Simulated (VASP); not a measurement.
# Al (P-1) in VASP: single point with PBEsol+D3(BJ)

Aim: the single point of Al with PBEsol+D3(BJ).

Everything below comes from runs of VASP 6.6.1. Logs are shortened: lines on timing, memory, paths and dates and some standing lists are left out, and cuts for length are marked.

**1. The cell of the first run**

The typed cell holds 6 atoms: a = 2.790 Å, b = 2.790 Å, c = 13.949 Å, α = 88.09°, β = 89.04°, γ = 60.00°.

**2. Single point, PBEsol+D3(BJ) (the part above a cut slid along it)**

Contents of INCAR:

```
PREC = Accurate
ENCUT = 520
EDIFF = 1E-7
ISMEAR = 0
SIGMA = 0.15
LREAL = False
LASPH = True
NELM = 60
ALGO = Fast
ISIF = 2
LWAVE = False
LCHARG = False
GGA = PS
IVDW = 12
NBANDS = 18
```

Contents of KPOINTS:

```
Automatic mesh
0
Gamma
  18 18 4
```

Contents of POSCAR:

```
Al
1.0
   -2.7899121276      0.0000000000      0.0000000000
   -1.3949560638     -2.4161347768      0.0000000000
   -0.2324926773     -0.4026891295     13.9412785744
Al
6
Direct
    0.6666666667      0.6527750000      0.0833500000
    0.6666666667      0.5972194444      0.4166833333
    0.6666666667      0.5416638889      0.7500166667
    0.3333333333      0.1805527778      0.9166833333
    0.3333333333      0.2916638889      0.2500166667
    0.3333333333      0.2361083333      0.5833500000
```

Potentials or basis: VASP PAW PBE potentials, release 64 (Al).

Launch:

```
$ cat potpaw_PBE.64/Al/POTCAR > POTCAR
$ mpirun -np 1 vasp_std > vasp.out
```

OUTCAR:

```text
PREC = Accurate
   ENCUT = 520
   EDIFF = 1E-7
   ISMEAR = 0
   LREAL = False
   LASPH = True
   NELM = 60
   ISIF = 2
   GGA = PS
   IVDW = 12
 IVDW          = 12

 ion  position               nearest neighbor table
   1  0.667  0.653  0.083-   4 2.63   5 2.83   5 2.83   5 2.83   4 2.87   4 3.08
   2  0.667  0.597  0.417-   5 2.83   5 2.83   5 2.83   6 2.83   6 2.83   6 2.83
   3  0.667  0.542  0.750-   4 2.83   4 2.83   4 2.83   6 2.83   6 2.83   6 2.83
   4  0.333  0.181  0.917-   1 2.63   3 2.83   3 2.83   3 2.83   1 2.87   1 3.08
   5  0.333  0.292  0.250-   2 2.83   2 2.83   2 2.83   1 2.83   1 2.83   1 2.83
   6  0.333  0.236  0.583-   2 2.83   3 2.83   3 2.83   2 2.83   2 2.83   3 2.83

  LATTYP: Found a base centered monoclinic cell.
 ALAT       =     2.7899121276
 B/A-ratio  =     1.7320508076
 C/A-ratio  =     4.9998100804
 COS(beta)  =    -0.0333345995

  Lattice vectors:

 A1 = (   2.7899121276,   0.0000000000,   0.0000000000)
 A2 = (  -1.3949560638,   2.4161347768,   0.0000000000)
 A3 = (  -0.2324926773,  -0.4026891295,  13.9412785744)

Analysis of symmetry for initial positions (statically):
=====================================================================
 Subroutine PRICEL returns:
 Original cell was already a primitive cell.

 Routine SETGRP: Setting up the symmetry group for a
 base centered monoclinic supercell.

 Subroutine GETGRP returns: Found  2 space group operations
 (whereof  1 operations were pure point group operations)
 out of a pool of  4 trial point group operations.

The static configuration has the point symmetry C_1 .
 The point group associated with its full space group is S_2 .

Analysis of symmetry for dynamics (positions and initial velocities):
=====================================================================
 Subroutine PRICEL returns:
 Original cell was already a primitive cell.

 Routine SETGRP: Setting up the symmetry group for a
 base centered monoclinic supercell.

 Subroutine GETGRP returns: Found  2 space group operations
 (whereof  1 operations were pure point group operations)
 out of a pool of  4 trial point group operations.

The dynamic configuration has the point symmetry C_1 .
 The point group associated with its full space group is S_2 .

 Subroutine INISYM returns: Found  2 space group operations
 (whereof  1 operations are pure point group operations),
 and found     1 'primitive' translations

[... 108 lines left out ...]
   ISIF   =      2    stress and relaxation
   ISYM   =      2    0-nonsym 1-usesym 2-fastsym
   POTIM  = 0.5000    time-step for ionic-motion
   TEBEG  =    0.0;   TEEND  =   0.0 temperature during run
   PSTRESS=    0.0 pullay stress
   NELECT =      18.0000    total number of electrons
   NUPDOWN=      -1.0000    fix difference up-down
   EMIN   =  10.00;   EMAX   =-10.00  energy-range for DOS
   EFERMI =   0.00;   METHOD = LEGACY
   ISMEAR =     0;   SIGMA  =   0.15  broadening in eV -4-tet -1-fermi 0-gaus
   EFERMI_NEDOS =   21; number of points for ismear=-14 and -15
   IALGO  =     68    algorithm
   IMIX   =      4    mixing-type and parameters
     AMIX     =   0.40;   BMIX     =  1.00
     AMIX_MAG =   1.60;   BMIX_MAG =  1.00
  volume/ion in A,a.u.               =      15.66       105.70
  Fermi-wavevector in a.u.,A,eV,Ry     =   0.943686  1.783308 12.116580  0.890544
  Thomas-Fermi vector in A             =   2.071418
   LORBIT       =      0    0 simple, 1 ext, 2 COOP (PROOUT), +10 PAW based schemes
   GGA     = PS    functional components
   LHFCALC =     F    Hartree Fock is set to
   AEXX    =    0.0000 exact exchange contribution
   IVDW    =    12    specifies the selected vdW correction
   LEPSILON=     F    determine dielectric tensor
   LRPA    =     F    only Hartree local field effects (RPA)
 non-spin polarized calculation
 RMM-DIIS sequential band-by-band and
 Gauss-broadening in eV      SIGMA  =   0.15
  energy-cutoff  :      520.00
  volume of cell :       93.98
 maximum number of plane-waves:      2558
 NGX is ok and might be reduce to    24

 number of electron      18.0000000 magnetization

 Free energy of the ion-electron system (eV)
  ---------------------------------------------------
  ext. energy  EPLUGINS =         0.00000000
  ---------------------------------------------------
  free energy    TOTEN  =       -24.28460348 eV

  energy without entropy =      -24.25746423  energy(sigma->0) =      -24.27103386

 E-fermi :   8.4944     XC(G=0): -10.4485

 val. band max:        8.4928933897   @ k =  -0.4444   0.4444  -0.2500
 cond. band min:       8.4946721348   @ k =  -0.4444   0.2222   0.5000
 fundamental gap:      0.0017787452
 Fermi energy:         8.4943623098

 k-point     1 :       0.0000    0.0000    0.0000
  band No.  band energies     occupation
      1      -2.9948      2.00000
      2      -2.2388      2.00000
      3      -2.2323      2.00000
      4       0.0161      2.00000
      5       0.0174      2.00000
      6       3.5892      2.00000
[... 481 lines left out ...]
      5       3.2751      2.00000
      6       6.4282      2.00000
[... 10 lines left out ...]
     17      14.1966      0.00000
     18      14.3815      0.00000

 [... further k-points ...]

------------------------ aborting loop because EDIFF is reached ----------------------------------------

 Edisp (eV)   -2.00851

 E8    (eV) :    -1.3527

  FORCE on cell =-STRESS in cart. coord.  units (eV):
  Direction    XX          YY          ZZ          XY          YZ          ZX
  --------------------------------------------------------------------------------------
  -------------------------------------------------------------------------------------
  Total       0.29666     0.45245     0.04226    -0.02454     0.33567    -0.18622
  in kB       5.05771     7.71377     0.72040    -0.41843     5.72285    -3.17487
  external pressure =        4.50 kB  Pullay stress =        0.00 kB

 VOLUME and BASIS-vectors are now :
 -----------------------------------------------------------------------------
  energy-cutoff  :      520.00
  volume of cell :       93.98
      direct lattice vectors                 reciprocal lattice vectors
    -2.789912128  0.000000000  0.000000000    -0.358434228  0.206942098  0.000000000
    -1.394956064 -2.416134777  0.000000000     0.000000000 -0.413884196 -0.011954905
    -0.232492677 -0.402689130 13.941278574     0.000000000  0.000000000  0.071729432

 POSITION                                       TOTAL-FORCE (eV/Angst)
 -----------------------------------------------------------------------------------
     -2.78991     -1.61076      1.16201        -0.021671      0.239950      0.205120
     -2.78991     -1.61076      5.80910         0.000176      0.007602      0.004483
     -2.78991     -1.61076     10.45619         0.014751      0.029699      0.008860
     -1.39496     -0.80538     12.77974         0.021671     -0.239950     -0.205120
     -1.39496     -0.80538      3.48555        -0.014751     -0.029699     -0.008860
     -1.39496     -0.80538      8.13264        -0.000176     -0.007602     -0.004483
 -----------------------------------------------------------------------------------
    total drift:                                0.000000      0.000000      0.000000

  FREE ENERGIE OF THE ION-ELECTRON SYSTEM (eV)
  ---------------------------------------------------
  free  energy   TOTEN  =       -26.2931107093 eV

  energy  without entropy=      -26.2659714548  energy(sigma->0) =      -26.27954108
```

OSZICAR:

```text
N       E                     dE             d eps       ncg     rms          rms(c)
DAV:   1     0.118747450063E+02    0.11875E+02   -0.63571E+03 23472   0.806E+02
DAV:   2    -0.231702627210E+02   -0.35045E+02   -0.33196E+02 29900   0.105E+02
[... 13 lines left out ...]
RMM:  16    -0.242846039895E+02   -0.34542E-06   -0.22655E-07 22199   0.181E-03    0.989E-02
RMM:  17    -0.242846032622E+02    0.72738E-06   -0.38004E-07 24233   0.227E-03    0.663E-02
RMM:  18    -0.242846027912E+02    0.47095E-06   -0.10096E-06 28979   0.336E-03    0.268E-02
RMM:  19    -0.242846031769E+02   -0.38574E-06   -0.90786E-08 14702   0.121E-03    0.905E-03
RMM:  20    -0.242846034261E+02   -0.24912E-06   -0.11361E-08 13081   0.574E-04    0.180E-03
RMM:  21    -0.242846034833E+02   -0.57271E-07   -0.86434E-10  7709   0.318E-04
   1 F= -.26293111E+02 E0= -.26279541E+02  d E =-.271393E-01
```

Wall time 23 min (1 thread of Intel Xeon 8259CL, shared host); peak memory 0.85 GiB.

What came out:

```
Free energy                : -26.2931 eV
Pressure                   : 0.4 GPa
Largest force              : 0.316 eV/Å
Band gap on the k mesh     : zero (bands 9 and 10 overlap by 6.14 eV)
Dispersion energy per atom : -0.335 eV
```

Forces on the atoms (eV/Å):
```
Al  -0.022  0.240  0.205
Al   0.000  0.008  0.004
Al   0.015  0.030  0.009
Al   0.022 -0.240 -0.205
Al  -0.015 -0.030 -0.009
Al   0.000 -0.008 -0.004
```

Caveat: the cell differs from its parent crystal (the part above a cut slid along it); the PAW data sets were made with another functional, which shifts forces and pressure a little.
